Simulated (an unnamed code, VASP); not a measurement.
# One calculation of Sn, two programs

```
Sn
1.0
    -2.02919    2.02919    1.66076
     2.02919   -2.02919    1.66076
     2.02919    2.02919   -1.66076
Sn
1
Direct
  0.00000 0.00000 0.00000
```

Alike in both runs: task single point; functional PBE; k mesh 16 × 16 × 16; occupations fermi-dirac, width 0.05 eV; no spin polarisation.

|  | VASP | unnamed code |
| --- | --- | --- |
| version | VASP 6.6.1 | unnamed code |
| potentials or method | VASP PAW PBE potentials, release 64 (Sn_d), cutoff 520 eV | all-electron LAPW, non-relativistic |

The unnamed code gave:

* pressure (GPa): 0.9
* traceless stress, the component that is largest in VASP (GPa): 0.54

**Question.** Estimate VASP's values.

**Answer.** Pressure (GPa): 1.0; traceless stress, the component that is largest in VASP (GPa): 0.56.

The unnamed code ran all-electron here, and VASP with PAW potentials.

Run times:

- unnamed code: 15 s of wall time on 1 thread (processor not recorded), started by `dft run input.yaml --threads 1 --pin off --max-ram 2048MiB --backend cpu --events-out ev --progress --plain --runs-dir out`.

Each time is that of a single run on a host shared with other jobs, which can slow it. A time includes anything else that the run computed. The unnamed code was a development build. These times show the scale of the cost.
